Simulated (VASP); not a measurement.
Write the native input for VASP 6.6.1 that does the following.

```yaml
Task: single point
Functional: PBEsol
Potentials_or_basis: VASP PAW PBE potentials, release 64 (S)
Cutoff: 520 eV
k_mesh: 20 × 20 × 20
Occupations: gaussian, width 0.15 eV
Spin: no spin polarisation
Dipole_correction: no
Further_INCAR_settings: ALGO = Normal; EDIFF = 1e-06; NBANDS = 9
```

The structure of S lies in POSCAR:

```
S
1.0
    0.0000000000      2.0940678612      1.9444915854
    2.0940678612      0.0000000000      1.9444915854
    2.0940678612      2.0940678612      0.0000000000
S
1
Direct
    0.0000000000      0.0000000000      0.0000000000
```

This cell differs from its parent crystal: strain +0.050 along x and y, -0.025 along z.

The input as run:

INCAR

```
PREC = Accurate ; ENCUT = 520
EDIFF = 1E-6 ; ISMEAR = 0
SIGMA = 0.15 ; LREAL = F
LASPH = T ; NELM = 80
ALGO = Normal ; ISIF = 2
LWAVE = F ; LCHARG = T
GGA = PS ; LELF = T
LVHAR = T ; NBANDS = 9
```

KPOINTS

```
Automatic mesh
0
Gamma
  20 20 20
```

Potentials or basis: VASP PAW PBE potentials, release 64 (S).

The run is started by

```console
$ cat potpaw_PBE.64/S/POTCAR > POTCAR
$ mpirun -np 1 vasp_std > vasp.out
```

It gave:

* Pressure: -9.7 GPa
* Band gap on the k mesh: zero (bands 3 and 4 overlap by 5.42 eV)

Caveat: the cell differs from its parent crystal (strain +0.050 along x and y, -0.025 along z); the stress differs along the axes, from -13 to -8 GPa; the PAW data sets were made with another functional, which shifts forces and pressure a little.

Run time: 42 s on 1 thread of Intel(R) Xeon(R) Platinum 8259CL CPU @ 2.50GHz (Skylake/Cascade Lake) (shared host), peak memory 0.2 GiB.
